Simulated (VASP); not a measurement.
The system is BaHfO3.

```
Ba Hf O
1.0
     4.17705    0.00000    0.00000
     0.00000    4.17705    0.00000
     0.00000    0.00000    4.17705
Ba Hf O
1 1 3
Direct
  0.50000 0.50000 0.99800
  0.00000 0.00000 0.49799
  0.00000 0.50000 0.49801
  0.50000 0.00000 0.49801
  0.00000 0.00000 0.99800
```

Base run:

- Program: VASP 6.6.1
- Functional: r2SCAN
- Potentials or basis: VASP PAW PBE potentials, release 64 (Ba_sv, Hf_pv, O)
- Cutoff: 520 eV
- k mesh: 6 × 6 × 6
- Occupations: gaussian, width 0.01 eV
- Spin: no spin polarisation

Its results: band gap on the k mesh 4.11 eV (least direct gap 4.35 eV); pressure -0.7 GPa.

The run is repeated on the same cell with these changes: functional from r2SCAN to PBE. What comes out?

Band gap on the k mesh 3.58 eV (least direct gap 3.80 eV); pressure 2.8 GPa.

Caveats: spin-orbit coupling is left out, which moves the levels of the heavy elements; the PAW data sets were made with another functional, which shifts forces and pressure a little (at least some runs).

A k mesh can miss the band edges.

Wall time of the runs with 5 atoms in the input: PBE single point, 25 s; r2SCAN single point, 89 s. They ran on one MPI rank of Intel Xeon 6975P-C (Granite Rapids). Launch command: `mpirun -np 1 vasp_std > vasp.out`. This isn't a like-for-like benchmark. The hosts were shared with other jobs.
